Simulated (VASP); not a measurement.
Crystal: TiO2.

```
CELL_PARAMETERS angstrom
-1.89127 1.89127 4.80751
1.89127 -1.89127 4.80751
1.89127 1.89127 -4.80751
ATOMIC_POSITIONS crystal
Ti 0.00000 0.00000 0.00000
Ti 0.75000 0.25000 0.50000
O 0.95715 0.45715 0.50000
O 0.20715 0.20715 0.00000
O 0.54285 0.04285 0.50000
O 0.79285 0.79285 0.00000
```

| Property | Result |
| --- | --- |
| Program | VASP 6.6.1 |
| Task | relaxation of cell and atoms |
| Functional | PBE |
| Potentials or basis | VASP PAW PBE potentials, release 64 (Ti_sv, O) |
| Cutoff | 600 eV |
| k mesh | 10 × 10 × 10 |
| Occupations | gaussian, width 0.02 eV |
| Spin | no spin polarisation |

At the start: pressure 3.9 GPa; volume 11.46 Å³/atom.

Where does the relaxation end?

Over 16 steps the energy falls by 2.6 meV/atom and the volume is 11.69 Å³/atom (+2.0 %); space group I4_1/amd (No. 141, to 0.1 Å) before and after.

The path:
| step | energy change (eV) | largest force (eV/Å) | pressure (GPa) | volume (Å³) |
| --- | --- | --- | --- | --- |
| 1 | 0.0000 | 0.0665 | 3.93 | 68.78 |
| 2 | 0.0087 | 0.1949 | -4.44 | 71.62 |
| 3 | -0.0149 | 0.0533 | 0.03 | 70.02 |
| 4 | -0.0149 | 0.0509 | 0.09 | 69.99 |
| 5 | -0.0152 | 0.0142 | 0.09 | 70.04 |
| 6 | -0.0152 | 0.0051 | 0.08 | 70.05 |
| 7 | -0.0153 | 0.0072 | -0.02 | 70.12 |
| 8 | -0.0152 | 0.0157 | -0.53 | 70.32 |
| 9 | -0.0153 | 0.0115 | -0.31 | 70.21 |
| 10 | -0.0153 | 0.0107 | -0.27 | 70.19 |
| 11 | -0.0154 | 0.0095 | -0.24 | 70.19 |
| 12 | -0.0155 | 0.0069 | -0.17 | 70.18 |
| 13 | -0.0155 | 0.0015 | -0.06 | 70.18 |
| 14 | -0.0155 | 0.0031 | -0.08 | 70.18 |
| 15 | -0.0155 | 0.0023 | -0.08 | 70.18 |
| 16 | -0.0155 | 0.0008 | -0.03 | 70.16 |

Final structure:
```
CELL_PARAMETERS angstrom
-1.90092 1.90092 4.85396
1.90092 -1.90092 4.85396
1.90092 1.90092 -4.85396
ATOMIC_POSITIONS crystal
Ti 0.00000 0.00000 0.00000
Ti 0.75000 0.25000 0.50000
O 0.95650 0.45650 0.50000
O 0.20650 0.20650 0.00000
O 0.54350 0.04350 0.50000
O 0.79350 0.79350 0.00000
```

The PBE cell relaxation behind this (6 atoms in its input) took 53 min (wall time) on one MPI rank of Intel Xeon Platinum 8488C (Sapphire Rapids). The command was `mpirun -np 1 vasp_std > vasp.out`. The host was shared with other jobs.
